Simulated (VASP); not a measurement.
Set up this calculation in VASP 6.6.1, as the native input.

| Property | Result |
| --- | --- |
| Task | relaxation of the atoms |
| Functional | PBE |
| Dispersion | D3(BJ) |
| Potentials or basis | VASP PAW PBE potentials, release 64 (Si, O) |
| Cutoff | 520 eV |
| k mesh | 2 × 2 × 2 |
| Occupations | fermi-dirac, width 0.05 eV |
| Spin | no spin polarisation |
| Dipole correction | no |
| Further INCAR settings | LREAL = Auto; ALGO = Normal; EDIFF = 1e-06; IBRION = 2; EDIFFG = -0.03; NSW = 80 |

The structure of Si8O15 (a cell with a defect) lies in POSCAR:

```
Si8O15
1.0
   -4.2244000000     -4.2244000000      0.0000000000
    4.2244000000     -4.2244000000      0.0000000000
    0.0000000000      0.0000000000      5.3792000000
Si O
8 15
Direct
    0.5003004000      0.5050905000     -0.0095701000
    0.0026604000      0.5020571000      0.2580150000
    0.4995140000      0.4983168000      0.5083300000
    0.0012066000      0.4927349000      0.7441855000
   -0.0098158000      0.0033562000      0.0026227000
    0.5059091000      0.0057897000      0.2557553000
    0.0011551000      0.0000650000      0.4882823000
    0.5060175000      0.0015794000      0.7555874000
    0.1927948000      0.4974695000     -0.0007887000
    0.0077831000      0.1951986000      0.2576616000
    0.8077814000      0.4968491000     -0.0000616000
   -0.0028843000      0.7978492000      0.2525094000
    0.1867189000      0.4987933000      0.4983077000
   -0.0168181000      0.1906320000      0.7473506000
    0.8117255000      0.5111004000      0.4974556000
   -0.0034012000      0.8029092000      0.7510993000
    0.6874700000     -0.0011109000      0.0088056000
    0.4988078000      0.6956703000      0.2509408000
    0.3032879000     -0.0043985000     -0.0004384000
    0.5001485000      0.3021408000      0.2580164000
    0.5050740000      0.6890839000      0.7528870000
    0.3071049000      0.0001153000      0.5038655000
    0.5006605000      0.3142801000      0.7505746000
```

One way to write it, as run:

INCAR

```
SYSTEM = Si8O15
PREC = Accurate
ENCUT = 520
EDIFF = 1E-6
ISMEAR = -1
SIGMA = 0.05
LREAL = Auto
LASPH = .True.
NELM = 80
ALGO = Normal
ISIF = 2
LWAVE = .False.
LCHARG = .False.
GGA = PE
IVDW = 12
IBRION = 2
NSW = 80
EDIFFG = -0.03
```

KPOINTS

```
Automatic mesh
0
Gamma
  2 2 2
  0 0 0
```

Potentials or basis: VASP PAW PBE potentials, release 64 (Si, O).

Run with:

```console
$ cat potpaw_PBE.64/Si/POTCAR potpaw_PBE.64/O/POTCAR > POTCAR
$ mpirun -np 1 vasp_std > vasp.out
```

Results of the run:

* Energy gained by relaxing: 38.7 meV/atom
* Ionic steps: 16
* Pressure after relaxing: -4.7 GPa
* Largest force after relaxing: 0.020 eV/Å
* Band gap on the k mesh: 2.84 eV
* Dispersion energy per atom: -0.231 eV

Caveat: the k points lie up to 0.58 Å⁻¹ apart.

Run time: 15 min on 1 thread of Intel(R) Xeon(R) Platinum 8488C (Sapphire Rapids), with other jobs on the host, peak memory 0.36 GiB.
